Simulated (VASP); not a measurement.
A run of VASP 6.6.1:

The input POSCAR:

```
Al2Cu
1.0
    4.1051820000      0.0000000000      0.0000000000
    0.0000000000      4.1051820000      0.0000000000
    0.0000000000      0.0000000000      2.8913130000
Al Cu
2 1
Direct
    0.5000000000      0.0000000000      0.5000000000
    0.0000000000      0.5000000000      0.5000000000
    0.0000000000      0.0000000000      0.0000000000
```

The input INCAR.step1:

```
SYSTEM = Al2Cu
ALGO = Normal ; EDIFF = 1E-4
ENCUT = 520 ; GGA = PE
ISMEAR = 0 ; LASPH = .TRUE.
LCHARG = .FALSE. ; LREAL = .FALSE.
LWAVE = .TRUE. ; NBANDS = 16
NELM = 60 ; PREC = Accurate
SIGMA = 0.1
```

The input INCAR.step2:

```
SYSTEM = Al2Cu
ALGO = Normal ; EDIFF = 1E-6
ENCUT = 520 ; ISIF = 2
ISMEAR = 0 ; ISTART = 1
LASPH = .TRUE. ; LCHARG = .FALSE.
LMIXTAU = .TRUE. ; LREAL = .FALSE.
LWAVE = .FALSE. ; METAGGA = R2SCAN
NBANDS = 16 ; NELM = 60
PREC = Accurate ; SIGMA = 0.1
```

KPOINTS

```
k-points
0
G
  4 4 6
  0 0 0
```

Potentials or basis: VASP PAW PBE potentials, release 64 (Al, Cu).

Launch:

```sh
$ cat potpaw_PBE.64/Al/POTCAR potpaw_PBE.64/Cu/POTCAR > POTCAR
$ cp INCAR.step1 INCAR
$ mpirun -np 1 vasp_std > vasp.out
$ cp INCAR.step2 INCAR
$ mpirun -np 1 vasp_std > vasp.out
```

Hardware: 1 thread of Intel(R) Xeon(R) 6975P-C (Granite Rapids) (shared host).

Question: Estimate the wall time of this run.

Answer: Run time: 28 s on 1 thread of Intel(R) Xeon(R) 6975P-C (Granite Rapids), with other jobs on the host, peak memory 0.17 GiB. Counts: k points 24.
